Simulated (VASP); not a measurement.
# MoH3: relaxation of cell and atoms with PBE

The system is MoH3.

```xyz
4
Lattice="3.0862 0.0000 0.0000 0.0000 3.0862 0.0000 0.0000 0.0000 4.4814" Properties=species:S:1:pos:R:3 pbc="T T T"
H     1.5431    0.0000    0.0000
H     0.0000    1.5431    0.0000
H     0.0000    0.0000    2.2407
Mo    1.5431    1.5431    2.2407
```

The cell was generated, and may not be a known phase.

```yaml
Program: VASP 6.6.1
Task: relaxation of cell and atoms
Functional: PBE
Potentials_or_basis: VASP PAW PBE potentials, release 64 (H, Mo_sv)
Cutoff: 500 eV
k_mesh: 5 × 5 × 3
Occupations: gaussian, width 0.15 eV
Spin: no spin polarisation
Dipole_correction: no
Further_INCAR_settings: ALGO = Normal; EDIFF = 1e-07; IBRION = 2; EDIFFG = -0.08; NSW = 36; ISIF = 3
```

| Item | Value |
| --- | --- |
| Relaxed volume | 6.14 Å³/atom |
| Relaxed cell | a = 2.876 Å, b = 2.876 Å, c = 2.971 Å, α = 90.00°, β = 90.00°, γ = 90.00° |
| Space group after relaxing (to 0.1 Å) | Pm-3m (No. 221) |
| Energy gained by relaxing | 866.0 meV/atom |
| Ionic steps | 14 |
| Pressure after relaxing | 0.3 GPa |
| Band gap on the k mesh | zero (an odd number of electrons rules out a gap without spin polarisation) |

Stress tensor (GPa, compression positive):
```
-0.42  0.00  0.00
 0.00 -0.42  0.00
 0.00  0.00  1.87
```

Step by step:
```
step  energy change (eV)  largest force (eV/Å)  pressure (GPa)  volume (Å³)
   1              0.0000                0.0000          -30.50        42.68
   2             -2.0943                0.0000          -20.75        31.31
   3             -2.5908                0.0000           -2.47        26.64
   4             -2.6233                0.0000            7.45        25.18
   5             -3.2622                0.0000           23.07        22.49
   6             -3.2630                0.0000           22.62        22.54
   7             -3.4349                0.0000           -5.61        25.46
   8             -3.4437                0.0000           -1.06        24.85
   9             -3.4437                0.0000           -1.44        24.89
  10             -3.4496                0.0000           -0.61        24.77
  11             -3.4622                0.0000            1.90        24.41
  12             -3.4607                0.0000            3.16        24.23
  13             -3.4626                0.0000            2.27        24.35
  14             -3.4638                0.0000            0.34        24.57
```

Final structure:
```xyz
4
Lattice="2.8758 0.0000 0.0000 0.0000 2.8758 0.0000 0.0000 0.0000 2.9707" Properties=species:S:1:pos:R:3 pbc="T T T"
H     1.4379    0.0000    2.9706
H     0.0000    1.4379    2.9706
H     0.0000    0.0000    1.4853
Mo    1.4379    1.4379    1.4853
```

Levels at points of the mesh, in eV from the Fermi level:
```
           k point  band 7  band 8  band 9  band 10  band 11  band 12
(0.00, 0.00, 0.00)   -5.32    1.56    1.56     1.86     5.83     8.35
```

Wall time 120 s on 1 thread of Intel Xeon 8481C, on a shared host, peak memory 0.17 GiB.

Caveat: the k points lie up to 0.71 Å⁻¹ apart in the final cell, too coarse for converged energies and pressures of a metal; the volume moved by over 15 % at a fixed basis, so the end points are rough; an odd number of electrons without spin polarisation forces a metal; a magnetic or distorted state may lie lower.
